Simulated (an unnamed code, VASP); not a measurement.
Two plane-wave programs on V

```
CELL_PARAMETERS angstrom
-3.01895 3.01892 1.14171
3.01892 -3.01895 1.14171
1.69469 1.69469 -1.14175
ATOMIC_POSITIONS crystal
V 0.00001 0.99999 0.00000
V 0.74999 0.25001 0.50000
```

Alike in both runs: task single point; functional LDA; k mesh 17 × 17 × 14; occupations fermi-dirac, width 0.1 eV; no spin polarisation.

|  | VASP | unnamed code |
| --- | --- | --- |
| version | VASP 6.6.1 | unnamed code |
| potentials or method | VASP PAW LDA potentials, release 64 (V_sv), cutoff 520 eV | plane waves (420 eV) with PAW, scalar-relativistic |
| valence electrons in the cell | 26 | 26 |

|  | VASP | unnamed code | unnamed code less VASP |
| --- | --- | --- | --- |
| pressure (GPa) | 20.9 | 19.9 | -0.94 |
| traceless stress, the component that is largest in VASP (GPa) | 1.60 | 1.07 | -0.530 |

LDA's correlation is that of Perdew and Zunger in VASP and of Perdew and Wang (1992) in the unnamed code.

Time and hardware:

|  | VASP | unnamed code |
| --- | --- | --- |
| wall time | not given | 9.7 s |
| run on | 1 core | 2 threads |
| processor | Intel Xeon Platinum 8259CL (Skylake/Cascade Lake) | Arm Neoverse V2 |
| launch command | `mpirun -np 1 vasp_std > vasp.out` | `dft run input.yaml --threads 2 --pin off --max-ram 5120MiB --backend cpu --events-out ev --progress --plain --runs-dir out` |

Each run was timed once on a shared host, so it is rough. A time includes anything else that the run computed. The unnamed code was a development build.
